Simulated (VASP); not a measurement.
Here is a VASP 6.6.1 calculation.

INCAR

```
SYSTEM = RaCl2
ALGO = Normal
EDIFF = 1E-6
ENCUT = 500
GGA = PS
GGA_COMPAT = .FALSE.
ISIF = 2
ISMEAR = 0
LASPH = .TRUE.
LCHARG = .FALSE.
LREAL = .FALSE.
LWAVE = .FALSE.
NBANDS = 19
NELM = 120
PREC = Accurate
SIGMA = 0.05
```

Contents of KPOINTS:

```
k-points
0
G
  4 4 4
  0 0 0
```

The input POSCAR:

```
RaCl2
1.0
    0.0000000000      3.7552782225      3.7552782225
    3.7552782225      0.0000000000      3.7552782225
    3.7552782225      3.7552782225      0.0000000000
Ra Cl
1 2
Direct
    0.0000000000      0.0000000000      0.0000000000
    0.2500000000      0.2500000000      0.2500000000
    0.7500000000      0.7500000000      0.7500000000
```

Potentials or basis: VASP PAW PBE potentials, release 64 (Ra_sv, Cl).

Run with:

```console
$ cat potpaw_PBE.64/Ra_sv/POTCAR potpaw_PBE.64/Cl/POTCAR > POTCAR
$ mpirun -np 1 vasp_std > vasp.out
```

Predict the pressure.

-1.1 GPa.

What does it give for the band gap on the k mesh?

5.04 eV (least direct gap 5.11 eV).

Caveat: the PAW data sets were made with another functional, which shifts forces and pressure a little; spin-orbit coupling is left out, which moves the levels of the heavy elements. A k mesh can miss the band edges.

The PBEsol single point behind this (3 atoms in its input) took 47 s of wall time on one MPI rank of Intel Xeon 8259CL. The host was shared with other jobs, which can slow a run.
